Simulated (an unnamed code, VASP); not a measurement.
## CdCl: VASP beside the unnamed code

File INCAR:

```
SYSTEM = CdCl
PREC = Accurate ; ENCUT = 600
EDIFF = 1E-7 ; ISMEAR = 0
SIGMA = 0.1 ; LREAL = .FALSE.
LASPH = .TRUE. ; NELM = 60
ALGO = Normal ; ISIF = 3
LWAVE = .FALSE. ; LCHARG = .FALSE.
GGA = PE ; IBRION = 2
NSW = 90 ; EDIFFG = -0.04
```

Contents of KPOINTS:

```
Automatic mesh
0
G
  6 6 6
  0 0 0
```

POSCAR

```
CdCl
1.0
    0.0000000000      3.0289341289      3.0289341289
    3.0289341289      0.0000000000      3.0289341289
    3.0289341289      3.0289341289      0.0000000000
Cd Cl
1 1
Direct
    0.0000000000      0.0000000000      0.0000000000
    0.7500000000      0.7500000000      0.7500000000
```

Input for the unnamed code:

```yaml
crystal:
  lattice:
    - [0.0, 3.0289341289, 3.0289341289]
    - [3.0289341289, 0.0, 3.0289341289]
    - [3.0289341289, 3.0289341289, 0.0]
  atoms:
    - { symbol: Cd, position: [0.0, 0.0, 0.0] }
    - { symbol: Cl, position: [0.75, 0.75, 0.75] }
basis:
  ecutwfc: 420
kpoints:
  mp_grid: { grid: [6, 6, 6] }
hamiltonian:
  xc: pbe
scf:
  occupations: { method: gaussian, width: 0.1 }
  lower_state_search: "off"
output:
  forces: true
  stress: true
  eigenvalues: true
relax:
  adjacent_minimum: "off"
  f_tol: 0.04
  max_steps: 70
  cell: { stress_tol: 0.4 }
```

Alike in both runs: task relaxation of cell and atoms; functional PBE; k mesh 6 × 6 × 6; occupations gaussian, width 0.1 eV; no spin polarisation.

|  | VASP | unnamed code |
| --- | --- | --- |
| version | VASP 6.6.1 | unnamed code |
| potentials or method | VASP PAW PBE potentials, release 64 (Cd, Cl), cutoff 600 eV | scalar-relativistic, plane waves, PAW |
| valence electrons in the cell | 19 | 27 |

```csv
,VASP,unnamed code,unnamed code less VASP
"gap on the k mesh at the Fermi level, each at its own relaxed structure (eV)",none,none,-
relaxed volume (Å³/atom),35.54,35.36,-0.184
relaxed length of the cell vector where the two differ most in proportion (Å),4.650,4.642,-0.0080
```

A gap of «none» marks a metal or a gap that the smearing closes. VASP's potentials hold 19 valence electrons a cell and the unnamed code's 27, so a difference there can come from the potentials and not from the codes.

Noted on VASP's run: the volume moved by over 15 %.

Run times:

|  | VASP | unnamed code |
| --- | --- | --- |
| wall time | not given | 7.5 s |
| run on | 1 core | 1 thread |
| processor | Intel Xeon 8259CL | Intel Xeon 6975P-C (Granite Rapids) |
| launch command | `mpirun -np 1 vasp_std > vasp.out` | `dft run input.yaml --threads 1 --pin off --max-ram 2560MiB --backend cpu --events-out ev --progress --plain --runs-dir out` |

Each time is that of a single run on a shared host, so it is rough. The unnamed code's time covers its whole relaxation, of 5 steps. The unnamed code was a development build. These times show the scale of the cost.
